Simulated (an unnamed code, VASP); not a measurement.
## Ir in VASP and in the unnamed code

```
CELL_PARAMETERS angstrom
2.70699 0.00000 0.00000
-1.35350 2.34432 0.00000
0.00000 0.00000 4.60982
ATOMIC_POSITIONS crystal
Ir 0.66667 0.33333 0.75000
Ir 0.33333 0.66667 0.25000
```

Alike in both runs: task single point; functional PBE; k mesh 24 × 24 × 12; occupations gaussian, width 0.15 eV; no spin polarisation.

|  | VASP | unnamed code |
| --- | --- | --- |
| version | VASP 6.6.1 | unnamed code |
| potentials or method | VASP PAW PBE potentials, release 64 (Ir) | scalar-relativistic, plane waves, PAW |
| plane-wave cutoff (eV) | 520 | 420 |
| valence electrons in the cell | 18 | 34 |

|  | VASP | unnamed code | unnamed code less VASP |
| --- | --- | --- | --- |
| gap on the k mesh at the Fermi level (eV) | none | none | - |
| pressure (GPa) | -0.2 | -0.6 | -0.48 |
| traceless stress, the component that is largest in VASP (GPa) | -11.24 | -11.29 | -0.048 |

A gap of «none» marks a metal or a gap that the smearing closes. VASP's potentials hold 18 valence electrons a cell and the unnamed code's 34, so a difference there can come from the potentials and not from the codes.

Spin-orbit coupling is off throughout.

Time and hardware:

- unnamed code: 26 s of wall time on 1 thread of an AMD EPYC (Zen 3), started by `dft run input.yaml --threads 1 --pin off --max-ram 2560MiB --backend cpu --events-out ev --progress --plain --runs-dir out`.

Each time is that of a single run on a shared host, so it is rough. A run may also have computed things that aren't shown. The unnamed code was a development build.
